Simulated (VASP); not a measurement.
A run of VASP 6.6.1 is set up as follows.

File INCAR:

```
SYSTEM = Cu
PREC = Accurate
ENCUT = 520
EDIFF = 1E-6
ISMEAR = 0
SIGMA = 0.1
LREAL = .FALSE.
LASPH = .TRUE.
NELM = 100
ALGO = Fast
ISIF = 2
LWAVE = .FALSE.
LCHARG = .TRUE.
GGA = PE
LELF = .TRUE.
LVHAR = .TRUE.
NBANDS = 18
```

KPOINTS

```
regular mesh
0
G
  6 6 6
  0 0 0
```

POSCAR

```
Cu
1.0
    2.8992253600      0.0000000000      0.0000000000
    0.0000000000      2.8992253600      0.0000000000
    0.0000000000      0.0000000000      2.9190080300
Cu
2
Direct
    0.0000000000      0.5000000000      0.7479204000
    0.5000000000      0.0000000000      0.2520796000
```

Potentials or basis: VASP PAW PBE potentials, release 64 (Cu).

The run is started by

```console
$ cat potpaw_PBE.64/Cu/POTCAR > POTCAR
$ mpirun -np 1 vasp_std > vasp.out
```

(1) Predict the largest force.

(2) What does it give for the pressure?

(3) What does it give for the band gap on the k mesh?

## Answers

(1) 0.066 eV/Å.

(2) -2.0 GPa.

(3) zero (bands 11 and 12 overlap by 7.59 eV).

Caveat: the k points lie up to 0.36 Å⁻¹ apart, too coarse for converged energies and pressures of a metal.

The PBE single point behind this (2 atoms in its input) took 8 s of wall time on one MPI rank of Intel Xeon 6975P-C (Granite Rapids). The host was shared, so the time is rough.
